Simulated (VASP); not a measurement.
# Fe (P6_3/mmc) in VASP: single point with RPBE

Aim: the single point of Fe with RPBE.

Program: VASP 6.6.1. These are calculated values, not measurements. Logs are shortened: lines on timing, memory, paths and dates and some standing lists are left out, and cuts for length are marked.

### 1 The cell of the first run

Symmetry: P6_3/mmc, No. 194, hexagonal system. Conventional cell: a = 2.468 Å, b = 2.468 Å, c = 7.946 Å, α = 90.00°, β = 90.00°, γ = 120.00°. Fe (site symmetry -3m) has 12 Fe at 2.44 to 2.47 Å within 3.2 Å. Within 3.2 Å of Fe (site symmetry -6m2) lie 12 Fe at 2.44 to 2.47 Å.

### 2 Single point, RPBE

INCAR reads:

```
SYSTEM = Fe
PREC = Accurate ; ENCUT = 520
EDIFF = 1E-7 ; ISMEAR = -1
SIGMA = 0.1 ; LREAL = .FALSE.
LASPH = .TRUE. ; NELM = 60
ALGO = Normal ; ISIF = 2
LWAVE = .FALSE. ; LCHARG = .FALSE.
GGA = RP ; NBANDS = 24
```

KPOINTS reads:

```
regular mesh
0
G
  19 19 6
  0 0 0
```

POSCAR reads:

```
Fe
1.0
    2.4684335147      0.0000000000      0.0000000000
   -1.2342167574      2.1377261313      0.0000000000
    0.0000000000      0.0000000000      7.9460765503
Fe
4
Direct
    1.0000000000      1.0000000000      0.0000000000
    1.0000000000      1.0000000000      0.5000000000
    0.3333333333      0.6666666667      0.2500000000
    0.6666666667      0.3333333333      0.7500000000
```

Potentials or basis: VASP PAW PBE potentials, release 64 (Fe).

Started as:

```console
> cat potpaw_PBE.64/Fe/POTCAR > POTCAR
> mpirun -np 1 vasp_std > vasp.out
```

OUTCAR:

```text
SYSTEM = Fe
   PREC = Accurate
   ENCUT = 520
   EDIFF = 1E-7
   ISMEAR = -1
   LREAL = .FALSE.
   LASPH = .TRUE.
   NELM = 60
   ISIF = 2
   GGA = RP

 ion  position               nearest neighbor table
   1  0.000  0.000  0.000-   3 2.44   4 2.44   4 2.44   3 2.44   4 2.44   3 2.44
   2  0.000  0.000  0.500-   3 2.44   4 2.44   4 2.44   3 2.44   4 2.44   3 2.44
   3  0.333  0.667  0.250-   1 2.44   2 2.44   1 2.44   2 2.44   1 2.44   2 2.44
   4  0.667  0.333  0.750-   1 2.44   2 2.44   1 2.44   2 2.44   1 2.44   2 2.44

  LATTYP: Found a hexagonal cell.
 ALAT       =     2.4684335147
 C/A-ratio  =     3.2190765937

  Lattice vectors:

 A1 = (   2.4684335147,   0.0000000000,   0.0000000000)
 A2 = (  -1.2342167574,   2.1377261313,   0.0000000000)
 A3 = (   0.0000000000,   0.0000000000,   7.9460765503)

Analysis of symmetry for initial positions (statically):
=====================================================================
 Subroutine PRICEL returns:
 Original cell was already a primitive cell.

 Routine SETGRP: Setting up the symmetry group for a
 hexagonal supercell.

 Subroutine GETGRP returns: Found 24 space group operations
 (whereof 12 operations were pure point group operations)
 out of a pool of 24 trial point group operations.

The static configuration has the point symmetry D_3d.
 The point group associated with its full space group is D_6h.

Analysis of symmetry for dynamics (positions and initial velocities):
=====================================================================
 Subroutine PRICEL returns:
 Original cell was already a primitive cell.

 Routine SETGRP: Setting up the symmetry group for a
 hexagonal supercell.

 Subroutine GETGRP returns: Found 24 space group operations
 (whereof 12 operations were pure point group operations)
 out of a pool of 24 trial point group operations.

The dynamic configuration has the point symmetry D_3d.
 The point group associated with its full space group is D_6h.

 Subroutine INISYM returns: Found 24 space group operations
 (whereof 12 operations are pure point group operations),
 and found     1 'primitive' translations

----------------------------------------------------------------------------------------

                                     Primitive cell

  volume of cell :      41.9301

  direct lattice vectors                    reciprocal lattice vectors
     2.468433515  0.000000000  0.000000000     0.405115226  0.233893385  0.000000000
    -1.234216757  2.137726131  0.000000000     0.000000000  0.467786769  0.000000000
     0.000000000  0.000000000  7.946076550     0.000000000  0.000000000  0.125848272

  length of vectors
     2.468433515  2.468433515  7.946076550     0.467786769  0.467786769  0.125848272

  position of ions in fractional coordinates (direct lattice)
     0.000000000  0.000000000  0.000000000
     0.000000000  0.000000000  0.500000000
     0.333333333  0.666666667  0.250000000
     0.666666667  0.333333333  0.750000000

  ion indices of the primitive-cell ions
   primitive index   ion index
                 1           1
                 2           2
                 3           3
                 4           4

----------------------------------------------------------------------------------------

 KPOINTS: regular mesh

Automatic generation of k-mesh.
 Grid dimensions read from file:
 generate k-points for:   19   19    6

 Generating k-lattice:

  Cartesian coordinates                     Fractional coordinates (reciprocal lattice)
     0.021321854  0.012310178  0.000000000     0.052631579 -0.000000000  0.000000000
     0.000000000  0.024620356  0.000000000     0.000000000  0.052631579  0.000000000
     0.000000000  0.000000000  0.020974712     0.000000000  0.000000000  0.166666667

  Length of vectors
     0.024620356  0.024620356  0.020974712

  Shift w.r.t. Gamma in fractional coordinates (k-lattice)
     0.000000000  0.000000000  0.000000000

 Subroutine IBZKPT returns following result:
 ===========================================

 Found    160 irreducible k-points:

 Following reciprocal coordinates:
            Coordinates               Weight
  0.000000  0.000000  0.000000      1.000000
  0.052632 -0.000000  0.000000      6.000000
  0.105263 -0.000000  0.000000      6.000000
  0.157895  0.000000  0.000000      6.000000
  0.210526  0.000000  0.000000      6.000000
  0.263158  0.000000  0.000000      6.000000
[... 16 lines left out ...]
  0.263158  0.105263  0.000000     12.000000
  0.315789  0.105263  0.000000     12.000000
 [... further k-points ...]
   k-points           NKPTS =    160   k-points in BZ     NKDIM =    160   number of bands    NBANDS=     24
   number of dos      NEDOS =    301   number of ions     NIONS =      4
   total plane-waves  NPLWV =  19440
   dimension x,y,z NGX =    18 NGY =   18 NGZ =   60
   dimension x,y,z NGXF=    36 NGYF=   36 NGZF=  120
   ions per type =               4
   NGX,Y,Z   is equivalent  to a cutoff of  12.12, 12.12, 12.55 a.u.
   NGXF,Y,Z  is equivalent  to a cutoff of  24.25, 24.25, 25.11 a.u.
 SYSTEM =  Fe
   PREC   = accura    normal or accurate (medium, high low for compatibility)
   ISTART =      0    job   : 0-new  1-cont  2-samecut
   ICHARG =      2    charge: 1-file 2-atom 10-const
   ISPIN  =      1    spin polarized calculation?
   LNONCOLLINEAR =      F non collinear calculations
   LSORBIT =      F    spin-orbit coupling
   LASPH  =      T    aspherical Exc in radial PAW
   ENCUT  =  520.0 eV  38.22 Ry    6.18 a.u.   4.59  4.59 14.77*2*pi/ulx,y,z
   NELM   =     60;   NELMIN=  2; NELMDL= -5     # of ELM steps
   EDIFF  = 0.1E-06   stopping-criterion for ELM
   LREAL  =      F    real-space projection
   EDIFFG = 0.1E-05   stopping-criterion for IOM
   NSW    =      0    number of steps for IOM
   IBRION =     -1    ionic relax: 0-MD 1-quasi-New 2-CG
   NFREE  =      0    steps in history (QN), initial steepest desc. (CG)
   ISIF   =      2    stress and relaxation
   ISYM   =      2    0-nonsym 1-usesym 2-fastsym
   POTIM  = 0.5000    time-step for ionic-motion
   TEBEG  =    0.0;   TEEND  =   0.0 temperature during run
   PSTRESS=    0.0 pullay stress
   NELECT =      32.0000    total number of electrons
   NUPDOWN=      -1.0000    fix difference up-down
   EMIN   =  10.00;   EMAX   =-10.00  energy-range for DOS
   EFERMI =   0.00;   METHOD = LEGACY
   ISMEAR =    -1;   SIGMA  =   0.10  broadening in eV -4-tet -1-fermi 0-gaus
   EFERMI_NEDOS =   21; number of points for ismear=-14 and -15
   IALGO  =     38    algorithm
   IMIX   =      4    mixing-type and parameters
     AMIX     =   0.40;   BMIX     =  1.00
     AMIX_MAG =   1.60;   BMIX_MAG =  1.00
  volume/ion in A,a.u.               =      10.48        70.74
  Fermi-wavevector in a.u.,A,eV,Ry     =   1.496061  2.827146 30.452555  2.238200
  Thomas-Fermi vector in A             =   2.608126
   LORBIT       =      0    0 simple, 1 ext, 2 COOP (PROOUT), +10 PAW based schemes
   GGA     = RP    functional components
   LHFCALC =     F    Hartree Fock is set to
   AEXX    =    0.0000 exact exchange contribution
   IVDW    =     0    specifies the selected vdW correction
   LEPSILON=     F    determine dielectric tensor
   LRPA    =     F    only Hartree local field effects (RPA)
 non-spin polarized calculation
  energy-cutoff  :      520.00
  volume of cell :       41.93
 maximum number of plane-waves:      1154
   NGX =  9   NGY =  9   NGZ = 29

 number of electron      32.0000012 magnetization

 Free energy of the ion-electron system (eV)
  ---------------------------------------------------
  ext. energy  EPLUGINS =         0.00000000
  ---------------------------------------------------
  free energy    TOTEN  =       -30.24187653 eV

  energy without entropy =      -30.00878761  energy(sigma->0) =      -30.12533207

 E-fermi :   6.6986     XC(G=0): -13.5435

 val. band max:        6.6971635551   @ k =   0.0526   0.0526   0.1667
 cond. band min:       6.7053494045   @ k =   0.3158   0.2632   0.3333
 fundamental gap:      0.0081858495
 Fermi energy:         6.6985513255

 k-point     1 :       0.0000    0.0000    0.0000
  band No.  band energies     occupation
      1      -2.0372      2.00000
      2       0.3047      2.00000
      3       0.3101      2.00000
      4       1.9653      2.00000
      5       4.6476      2.00000
      6       4.6530      2.00000
[... 16 lines left out ...]
     23       7.5514      0.00040
     24       7.5514      0.00040

 k-point     2 :       0.0526   -0.0000    0.0000
  band No.  band energies     occupation
      1      -1.9351      2.00000
      2       0.3922      2.00000
      3       0.3971      2.00000
      4       2.0360      2.00000
      5       4.5558      2.00000
      6       4.6090      2.00000
[... 16 lines left out ...]
     23       7.5587      0.00037
     24       8.2284      0.00000

 k-point     3 :       0.1053   -0.0000    0.0000
  band No.  band energies     occupation
      1      -1.6333      2.00000
      2       0.6442      2.00000
      3       0.6480      2.00000
      4       2.2364      2.00000
      5       4.3527      2.00000
      6       4.4942      2.00000
[... 16 lines left out ...]
     23       7.5798      0.00030
     24       9.2073      0.00000

 k-point     4 :       0.1579    0.0000    0.0000
  band No.  band energies     occupation
      1      -1.1469      2.00000
      2       1.0261      2.00000
      3       1.0276      2.00000
      4       2.5268      2.00000
      5       4.1287      2.00000
      6       4.3323      2.00000
[... 16 lines left out ...]
     23       7.6110      0.00022
     24      10.2762      0.00000

 k-point     5 :       0.2105    0.0000    0.0000
  band No.  band energies     occupation
      1      -0.5046      2.00000
      2       1.4630      2.00000
      3       1.4649      2.00000
      4       2.8242      2.00000
      5       3.9455      2.00000
      6       4.0765      2.00000
[... 451 lines left out ...]
 k-point    22 :       0.2105    0.1053    0.0000
  band No.  band energies     occupation
      1       0.5024      2.00000
      2       2.0187      2.00000
      3       2.0200      2.00000
      4       3.1547      2.00000
      5       3.6585      2.00000
      6       3.8363      2.00000
[... 16 lines left out ...]
     23       8.1427      0.00000
     24      12.9952      0.00000

 k-point    23 :       0.2632    0.1053    0.0000
  band No.  band energies     occupation
      1       1.2597      2.00000
      2       2.2098      2.00000
      3       2.2366      2.00000
      4       3.1015      2.00000
      5       3.4779      2.00000
      6       3.8136      2.00000
[... 16 lines left out ...]
     23       8.4493      0.00000
     24      14.1913      0.00000

 k-point    24 :       0.3158    0.1053    0.0000
  band No.  band energies     occupation
      1       1.8753      2.00000
      2       2.2206      2.00000
      3       2.3603      2.00000
      4       2.9806      2.00000
      5       3.4331      2.00000
      6       3.6100      2.00000
[... 16 lines left out ...]
     23       8.9023      0.00000
     24      14.6852      0.00000

 [... further k-points ...]
[... 5 lines left out ...]
  --------------------------------------------------------------------------------------
  -------------------------------------------------------------------------------------
  Total       -0.1357865     -0.1357865     -0.1507817      0.0000000     -0.0000000      0.0000000
  in kB       -5.1884887     -5.1884887     -5.7614657      0.0000000     -0.0000000      0.0000000
  external PRESSURE =      -5.3794810 kB  Pullay stress =       0.0000000 kB

 VOLUME and BASIS-vectors are now :
 -----------------------------------------------------------------------------
  energy-cutoff  :      520.00
  volume of cell :       41.93
      direct lattice vectors                 reciprocal lattice vectors
     2.468433515  0.000000000  0.000000000     0.405115226  0.233893385  0.000000000
    -1.234216757  2.137726131  0.000000000     0.000000000  0.467786769  0.000000000
     0.000000000  0.000000000  7.946076550     0.000000000  0.000000000  0.125848272

 POSITION                                       TOTAL-FORCE (eV/Angst)
 -----------------------------------------------------------------------------------
      0.00000      0.00000      0.00000         0.000000      0.000000     -0.000000
      0.00000      0.00000      3.97304        -0.000000      0.000000     -0.000000
     -0.00000      1.42515      1.98652        -0.000000      0.000000      0.000000
      1.23422      0.71258      5.95956         0.000000     -0.000000      0.000000
 -----------------------------------------------------------------------------------
    total drift:                                0.000000     -0.000000      0.000000

  FREE ENERGIE OF THE ION-ELECTRON SYSTEM (eV)
  ---------------------------------------------------
  free  energy   TOTEN  =       -30.2418765310 eV

  energy  without entropy=      -30.0087876120  energy(sigma->0) =      -30.12533207
```

Wall time 2 min (1 thread of Intel Xeon 6975P-C, shared host); peak memory 0.25 GiB.

Results:

```yaml
Free_energy: -30.2419 eV
Pressure: -0.5 GPa
Band_gap_on_the_k_mesh: zero (band 16 reaches 7.59 eV, above the bottom of band 17 at 5.95 eV)
```

Caveat: the PAW data sets were made with another functional, which shifts forces and pressure a little; the run has no spin polarisation. Spin polarisation is off, so any magnetic state and its effect on volume and gap are missing.
